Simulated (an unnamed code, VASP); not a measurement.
**Ge in VASP and in the unnamed code**

```
CELL_PARAMETERS angstrom
4.02269 0.00000 0.00000
-2.01134 3.48375 0.00000
0.00000 0.00000 18.86852
ATOMIC_POSITIONS crystal
Ge 0.33333 0.66667 0.27476
Ge 0.66667 0.33333 0.23849
Ge 0.11111 0.88889 0.51083
Ge 0.44444 0.55556 0.47456
```

Alike in both runs: task single point; functional PBE; dispersion D3(BJ); k mesh 9 × 9 × 1; occupations gaussian, width 0.1 eV; no spin polarisation.

```csv
,VASP,unnamed code
version,VASP 6.6.1,unnamed code
potentials or method,"VASP PAW PBE potentials, release 64 (Ge_d)","scalar-relativistic, plane waves, PAW"
plane-wave cutoff (eV),520,420
valence electrons in the cell,56,56
```

|  | VASP | unnamed code | unnamed code less VASP |
| --- | --- | --- | --- |
| gap on the k mesh at the Fermi level (eV) | 0.22 | 0.22 | 0.000 |
| least direct gap on the mesh (eV) | 0.22 | 0.22 | 0.000 |
| rms of the force components (eV/Å) | 0.108 | 0.108 | -0.0002 |

Atom by atom the forces differ by 0.001 eV/Å (rms over components).

Cost of the runs:

|  | VASP | unnamed code |
| --- | --- | --- |
| wall time | not given | 13 s |
| run on | 1 core | 1 thread |
| processor | Intel Xeon 6975P-C (Granite Rapids) | Arm Neoverse V2 |
| launch command | `mpirun -np 1 vasp_std > vasp.out` | `dft run input.yaml --threads 1 --pin off --max-ram 3072MiB --backend cpu --events-out ev --progress --plain --runs-dir out` |

Each time is that of a single run on a shared host, so it is rough. A time includes anything else that the run computed. The unnamed code was a development build. These times show the scale of the cost.
